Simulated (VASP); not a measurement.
A run of VASP 6.6.1 is set up as follows.

File POSCAR:

```
C
1.0
    2.4561701600      0.0000000000      0.0000000000
   -1.2280850800      2.1271057600      0.0000000000
    0.0000000000      0.0000000000      8.5238033600
C
2
Direct
    0.3333333300      0.6666666682      0.0000000000
    0.6666666700      0.3333333318      0.0000000000
```

The input INCAR.step1:

```
SYSTEM = C
PREC = Accurate
ENCUT = 600
ISMEAR = 1
SIGMA = 0.15
LREAL = .False.
LASPH = .True.
NELM = 80
GGA = PE
ALGO = Normal
EDIFF = 1E-4
LWAVE = .True.
LCHARG = .False.
```

INCAR.step2

```
SYSTEM = C
PREC = Accurate
ENCUT = 600
EDIFF = 1E-6
ISMEAR = 1
SIGMA = 0.15
LREAL = .False.
LASPH = .True.
NELM = 80
ALGO = Normal
ISIF = 3
LWAVE = .False.
LCHARG = .False.
METAGGA = R2SCAN
LMIXTAU = .True.
IBRION = 2
NSW = 80
EDIFFG = -0.005
PSTRESS = 40.0
ISTART = 1
```

KPOINTS

```
regular mesh
0
Gamma
  15 15 4
  0 0 0
```

Potentials or basis: VASP PAW PBE potentials, release 64 (C).

The run is started by

```console
$ cat potpaw_PBE.64/C/POTCAR > POTCAR
$ cp INCAR.step1 INCAR
$ mpirun -np 1 vasp_std > vasp.out
$ cp INCAR.step2 INCAR
$ mpirun -np 1 vasp_std > vasp.out
```

(1) Estimate the space group after relaxing (to 0.1 Å).

(2) Estimate the band gap on the k mesh.

Results:

(1) P6/mmm (No. 191).

(2) zero (bands 4 and 5 overlap by 1.35 eV).

Caveat: the cell is relaxed towards a set pressure, so the run minimises the enthalpy, not the energy; there is no dipole correction, which matters where the two faces differ; the relaxation moved the vacuum too, so the length across it says nothing of the material.

Cost: the r2SCAN cell relaxation behind this (2 atoms in its input) took 62 min on one MPI rank of Intel Xeon 8259CL. The host was shared with other jobs.
